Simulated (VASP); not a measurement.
# C in VASP: further runs, part 2 of 2

VASP 6.6.1. Earlier steps stand in the parts before.

### Step 4. Electric field gradients, PBEsol (8.39 Å³/atom)

This run uses another cell than the first one, of 8.39 Å³/atom.

INCAR

```
SYSTEM = C
ALGO     = Normal         ! electronic algorithm
EDIFF    = 1E-8           ! SCF threshold, eV
ENCUT    = 520            ! plane-wave cutoff, eV
GGA      = PS             ! functional
ISIF     = 2              ! what is computed and relaxed
ISMEAR   = -1             ! smearing method
LASPH    = .TRUE.         ! aspherical terms in the spheres
LCHARG   = .FALSE.        ! write CHGCAR
LEFG     = .TRUE.       
LREAL    = .FALSE.        ! projectors in reciprocal space
LWAVE    = .FALSE.        ! write WAVECAR
NBANDS   = 11             ! bands
NELM     = 60             ! most SCF steps
PREC     = Accurate       ! precision mode
SIGMA    = 0.03           ! smearing width, eV
```

KPOINTS

```
k-points
0
G
  17 17 17
  0 0 0
```

POSCAR

```
C
1.0
    1.2114293613      0.6994190678      3.3017754180
   -1.2114293613      0.6994190678      3.3017754180
    0.0000000000     -1.3988381357      3.3017754180
C
2
Direct
    0.1640000000      0.1640000000      0.1640000000
    0.8360000000      0.8360000000      0.8360000000
```

Potentials or basis: VASP PAW PBE potentials, release 64 (C).

Launch:

```bash
cat potpaw_PBE.64/C/POTCAR > POTCAR
mpirun -np 1 vasp_std > vasp.out
```

OUTCAR:

```text
SYSTEM = C
   EDIFF = 1E-8
   ENCUT = 520
   GGA = PS
   ISIF = 2
   ISMEAR = -1
   LASPH = .TRUE.
   LREAL = .FALSE.
   NELM = 60
   PREC = Accurate

 ion  position               nearest neighbor table
   1  0.164  0.164  0.164-   2 1.40   2 1.40   2 1.40
   2  0.836  0.836  0.836-   1 1.40   1 1.40   1 1.40

  LATTYP: Found a trigonal (rhomboedric) cell.
 ALAT       =     3.5858707507
 COS(alpha) =     0.7717362630

  Lattice vectors:

 A1 = (   1.2114293613,   0.6994190678,   3.3017754180)
 A2 = (  -1.2114293613,   0.6994190678,   3.3017754180)
 A3 = (   0.0000000000,  -1.3988381357,   3.3017754180)

Analysis of symmetry for initial positions (statically):
=====================================================================
 Subroutine PRICEL returns:
 Original cell was already a primitive cell.

 Routine SETGRP: Setting up the symmetry group for a
 trigonal (rhombohedral) supercell.

 Subroutine GETGRP returns: Found 12 space group operations
 (whereof 12 operations were pure point group operations)
 out of a pool of 12 trial point group operations.

The static configuration has the point symmetry D_3d.

Analysis of symmetry for dynamics (positions and initial velocities):
=====================================================================
 Subroutine PRICEL returns:
 Original cell was already a primitive cell.

 Routine SETGRP: Setting up the symmetry group for a
 trigonal (rhombohedral) supercell.

 Subroutine GETGRP returns: Found 12 space group operations
 (whereof 12 operations were pure point group operations)
 out of a pool of 12 trial point group operations.

The dynamic configuration has the point symmetry D_3d.

 Subroutine INISYM returns: Found 12 space group operations
 (whereof 12 operations are pure point group operations),
 and found     1 'primitive' translations
[... 471 lines left out ...]
 k-point    24 :      -0.1176    0.0588   -0.0000
  band No.  band energies     occupation
      1     -14.3897      2.00000
      2      -1.1048      2.00000
      3       0.1673      2.00000
      4       0.9640      2.00000
      5       9.6817      0.00000
      6      14.0717      0.00000
      7      15.1579      0.00000
      8      15.8251      0.00000
      9      20.0908      0.00000
     10      27.0442      0.00000
     11      29.8859      0.00000

 [... further k-points ...]
[... 5 lines left out ...]
  --------------------------------------------------------------------------------------
  -------------------------------------------------------------------------------------
  Total        2.2017380      2.2017380      0.1320443      0.0000000     -0.0000000      0.0000000
  in kB      210.1560390    210.1560390     12.6036395      0.0000000     -0.0000000      0.0000000
  external PRESSURE =     144.3052391 kB  Pullay stress =       0.0000000 kB

 VOLUME and BASIS-vectors are now :
 -----------------------------------------------------------------------------
  energy-cutoff  :      520.00
  volume of cell :       16.79
      direct lattice vectors                 reciprocal lattice vectors
     1.211429361  0.699419068  3.301775418     0.412735580  0.238292998  0.100955786
    -1.211429361  0.699419068  3.301775418    -0.412735580  0.238292998  0.100955786
     0.000000000 -1.398838136  3.301775418     0.000000000 -0.476585996  0.100955786

 POSITION                                       TOTAL-FORCE (eV/Angst)
 -----------------------------------------------------------------------------------
      0.00000     -0.00000      1.62447         0.000000     -0.000000      0.845858
      0.00000     -0.00000      8.28085         0.000000      0.000000     -0.845858
 -----------------------------------------------------------------------------------
    total drift:                                0.000000     -0.000000      0.000000

  FREE ENERGIE OF THE ION-ELECTRON SYSTEM (eV)
  ---------------------------------------------------
  free  energy   TOTEN  =       -19.2265131971 eV

  energy  without entropy=      -19.2265091115  energy(sigma->0) =      -19.22651115

 Electric field gradients (V/A^2)
---------------------------------------------------------------------
 ion       V_xx      V_yy      V_zz      V_xy      V_xz      V_yz
---------------------------------------------------------------------
   1     -17.170   -17.170    34.339     0.000     0.000     0.000
   2     -17.170   -17.170    34.339     0.000    -0.000     0.000
---------------------------------------------------------------------

 Electric field gradients after diagonalization (V/A^2)
 (convention: |V_zz| > |V_xx| > |V_yy|)
----------------------------------------------------------------------
 ion       V_xx      V_yy      V_zz     asymmetry (V_yy - V_xx)/ V_zz
----------------------------------------------------------------------
   1     -17.170   -17.170    34.339       0.000
   2     -17.170   -17.170    34.339       0.000
----------------------------------------------------------------------

           NMR quadrupolar parameters

 Cq : quadrupolar parameter    Cq=e*Q*V_zz/h
 eta: asymmetry parameters     (V_yy - V_xx)/ V_zz
 Q  : nuclear electric quadrupole moment in mb (millibarn)
----------------------------------------------------------------------
 ion       Cq(MHz)       eta       Q (mb)
----------------------------------------------------------------------
   1       0.083       0.000       1.000
   2       0.083       0.000       1.000
----------------------------------------------------------------------
```

OSZICAR:

```text
N       E                     dE             d eps       ncg     rms          rms(c)
DAV:   1     0.483191496813E+01    0.48319E+01   -0.46056E+03 11078   0.667E+02
DAV:   2    -0.200214759382E+02   -0.24853E+02   -0.23606E+02 13931   0.132E+02
DAV:   3    -0.205758743536E+02   -0.55440E+00   -0.55337E+00 13592   0.165E+01
DAV:   4    -0.205777113773E+02   -0.18370E-02   -0.18369E-02 12444   0.115E+00
DAV:   5    -0.205777182803E+02   -0.69031E-05   -0.69028E-05 13793   0.655E-02    0.677E+00
DAV:   6    -0.195474082599E+02    0.10303E+01   -0.88441E-01 12516   0.546E+00    0.391E+00
DAV:   7    -0.192245154267E+02    0.32289E+00   -0.96033E-01 12921   0.575E+00    0.106E+00
DAV:   8    -0.192267899576E+02   -0.22745E-02   -0.22650E-02 12137   0.969E-01    0.143E-01
DAV:   9    -0.192264716233E+02    0.31833E-03   -0.73434E-04 12931   0.166E-01    0.613E-02
DAV:  10    -0.192265134599E+02   -0.41837E-04   -0.11168E-04 12608   0.727E-02    0.296E-02
DAV:  11    -0.192265130654E+02    0.39453E-06   -0.55501E-06 12833   0.138E-02    0.636E-03
DAV:  12    -0.192265132456E+02   -0.18024E-06   -0.25068E-07 12620   0.358E-03    0.192E-03
DAV:  13    -0.192265132068E+02    0.38864E-07   -0.70483E-08 12990   0.163E-03    0.120E-04
DAV:  14    -0.192265131971E+02    0.96549E-08   -0.24178E-09 11834   0.346E-04
   1 F= -.19226513E+02 E0= -.19226511E+02  d E =-.408565E-05
```

stdout:

```text
POSCAR found type information on POSCAR C
 POSCAR found :  1 types and       2 ions
 scaLAPACK will be used
 -----------------------------------------------------------------------------
|                                                                             |
|                                                                             |
|     You enforced a specific xc type in the INCAR file but a different       |
|     I HOPE YOU KNOW WHAT YOU ARE DOING!                                     |
|                                                                             |
 -----------------------------------------------------------------------------

 LDA part: xc-table for (Slater+PW92), standard interpolation
 POSCAR, INCAR and KPOINTS ok, starting setup
 FFT: planning ... GRIDC
 FFT: planning ... GRID_SOFT
 FFT: planning ... GRID
 WAVECAR not read
 entering main loop
ion   1

ion   2
```

Run time: 83 s. Hardware: 1 thread of AMD EPYC 9R45 (Zen 5), shared host; peak memory 0.17 GiB.

Results:

| Property | Result |
| --- | --- |
| Free energy | -19.2265 eV |
| Pressure | 14.4 GPa |
| Largest force | 0.846 eV/Å |
| Largest electric field gradient by atom | C +34.3 V/Å² |

Forces in eV/Å, atoms in the order of the input:
```
C    0.000  0.000  0.846
C    0.000  0.000 -0.846
```

Electric field gradients, principal values (V/Å²):
| atom | least | middle | greatest (by size) |
| --- | --- | --- | --- |
| 1 C | -17.170 | -17.170 | 34.339 |
| 2 C | -17.170 | -17.170 | 34.339 |

Caveat: the stress differs along the axes, from 1 to 21 GPa; this functional lacks dispersion, which binds layers or chains, so the pressure and a relaxed spacing across them are unreliable; without QUAD_EFG the Cq values of the log hold for a quadrupole moment of 1 mb, not for the nuclei; the PAW data sets were made with another functional, which shifts forces and pressure a little.

### Step 5. Overview

| cell | pressure (GPa) | largest force (eV/Å) |
| --- | --- | --- |
| a = 3.615, b = 3.642, c = 3.648 Å, angles 39.6, 39.3, 39.6°, 2 atoms | 1.9 | 0.88 |
| a = 3.561 Å, angles 39.5°, 2 atoms | 21.6 | 0.83 |
| a = 3.586 Å, angles 39.5°, 2 atoms | 14.4 | 0.85 |

Alike in all rows: task electric field gradients; level PBEsol; potentials or basis VASP PAW PBE potentials, release 64 (C); no spin polarisation; k mesh 17 × 17 × 17; cutoff (eV) 520; smearing fermi-dirac 0.03 eV.

Caveats: this functional lacks dispersion, which binds layers or chains, so the pressure and a relaxed spacing across them are unreliable; the PAW data sets were made with another functional, which shifts forces and pressure a little; the stress differs along the axes, from 2 to 32 GPa (at least some runs); the stress differs along the axes, from 1 to 21 GPa (at least some runs).

Absolute energies hang on the potentials; compare differences alone.
